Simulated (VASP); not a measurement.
Set up this calculation in VASP 6.6.1, as the native input.

| Property | Result |
| --- | --- |
| Task | relaxation of cell and atoms |
| Functional | PBE |
| Potentials or basis | VASP PAW PBE potentials, release 64 (Er_3, C), 4f in core |
| Cutoff | 600 eV |
| k mesh | 3 × 3 × 3 |
| Occupations | gaussian, width 0.2 eV |
| Spin | no spin polarisation |
| Dipole correction | no |
| Further INCAR settings | ALGO = Normal; EDIFF = 1e-07; IBRION = 2; EDIFFG = -0.08; NSW = 36; ISIF = 3 |

The structure of ErC3 lies in POSCAR:

```
ErC3
1.0
    5.0306260900      0.0000000000      0.0000000000
    0.0000000000      5.0306260900      0.0000000000
    0.0000000000      0.0000000000      5.3139226900
Er C
2 6
Direct
    0.0000000000      0.0000000000      0.0000000000
    0.5000000000      0.5000000000      0.5000000000
    0.0000000000      0.5000000000      0.4439015800
    0.5000000000      0.0000000000      0.5560984200
    0.5000000000      0.0000000000      0.0560984200
    0.0000000000      0.5000000000      0.9439015800
    0.0000000000      0.0000000000      0.5000000000
    0.5000000000      0.5000000000      0.0000000000
```

The cell was generated, and may not be a known phase.

The input as run:

INCAR

```
SYSTEM = ErC3
PREC = Accurate ; ENCUT = 600
EDIFF = 1E-7 ; ISMEAR = 0
SIGMA = 0.2 ; LREAL = .False.
LASPH = .True. ; NELM = 200
ALGO = Normal ; ISIF = 3
LWAVE = .False. ; LCHARG = .False.
GGA = PE ; IBRION = 2
NSW = 36 ; EDIFFG = -0.08
GGA_COMPAT = .False. ; NELMIN = 4
LMAXMIX = 6
```

KPOINTS

```
regular mesh
0
Gamma
  3 3 3
  0 0 0
```

Potentials or basis: VASP PAW PBE potentials, release 64 (Er_3, C), 4f in core.

Run with:

```sh
$ cat potpaw_PBE.64/Er_3/POTCAR potpaw_PBE.64/C/POTCAR > POTCAR
$ mpirun -np 1 vasp_std > vasp.out
```

Results of the run:

```
Relaxed volume                        : 12.15 Å³/atom
Relaxed cell                          : a = 4.598 Å, b = 4.598 Å, c = 4.599 Å, α = 90.00°, β = 90.00°, γ = 90.00°
Space group after relaxing (to 0.1 Å) : Im-3m (No. 229)
Energy gained by relaxing             : 416.6 meV/atom
Ionic steps                           : 14
Pressure after relaxing               : 0.7 GPa
Largest force after relaxing          : 0.005 eV/Å
Band gap on the k mesh                : zero (bands 21 and 22 overlap by 1.51 eV)
```

Caveat: the k points lie up to 0.46 Å⁻¹ apart in the final cell, too coarse for converged energies and pressures of a metal; the volume moved by over 15 % at a fixed basis, so the end points are rough; spin-orbit coupling is left out, which moves the levels of the heavy elements; the 4f electrons are frozen in the core, so they carry no moment and show no levels.

It took 3.7 min on 1 thread of AMD EPYC 9R45 96-Core Processor (Zen 5), on a shared host, peak memory 0.23 GiB.
